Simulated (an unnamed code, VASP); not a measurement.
**RuS2: VASP beside the unnamed code**

```
Ru S
1.0
     5.64776    0.00000    0.00000
     0.00000    5.64776    0.00000
     0.00000    0.00000    5.64776
Ru S
4 8
Direct
  0.00000 0.50000 0.50000
  0.50000 0.50000 0.00000
  0.50000 0.00000 0.50000
  0.00000 0.00000 0.00000
  0.38831 0.11169 0.88831
  0.11169 0.88831 0.38831
  0.88831 0.38831 0.11169
  0.61169 0.61169 0.61169
  0.61169 0.88831 0.11169
  0.88831 0.11169 0.61169
  0.11169 0.61169 0.88831
  0.38831 0.38831 0.38831
```

Change from the starting cell: volume scaled by 1.02.

Alike in both runs: task single point; functional PBE; k mesh 5 × 5 × 5; occupations fermi-dirac, width 0.05 eV; no spin polarisation.

```csv
,VASP,unnamed code
version,VASP 6.6.1,unnamed code
potentials or method,"VASP PAW PBE potentials, release 64 (Ru_pv, S), cutoff 520 eV","all-electron LAPW, scalar-relativistic"
```

The unnamed code gave:

```
gap on the k mesh at the Fermi level (eV) : 0.75
least direct gap on the mesh (eV)         : 0.96
pressure (GPa)                            : 0.1
rms of the force components (eV/Å)        : 0.117
```

Q: Which values does VASP return?

A: gap on the k mesh at the Fermi level (eV): 0.75; least direct gap on the mesh (eV): 0.96; pressure (GPa): -0.2; rms of the force components (eV/Å): 0.095.

Atom by atom the forces differ by 0.022 eV/Å (rms over components). The unnamed code ran all-electron here, and VASP with PAW potentials.

How long it took:

- unnamed code: 14 s of wall time on 8 threads of an Intel Xeon Platinum 8259CL (Skylake/Cascade Lake), started by `dft run input.yaml --threads 8 --pin off --max-ram 24576MiB --backend cpu --events-out ev --progress --plain --runs-dir out`.

Each run was timed once on a shared host, so it is rough. A time includes anything else that the run computed. The unnamed code was a development build.
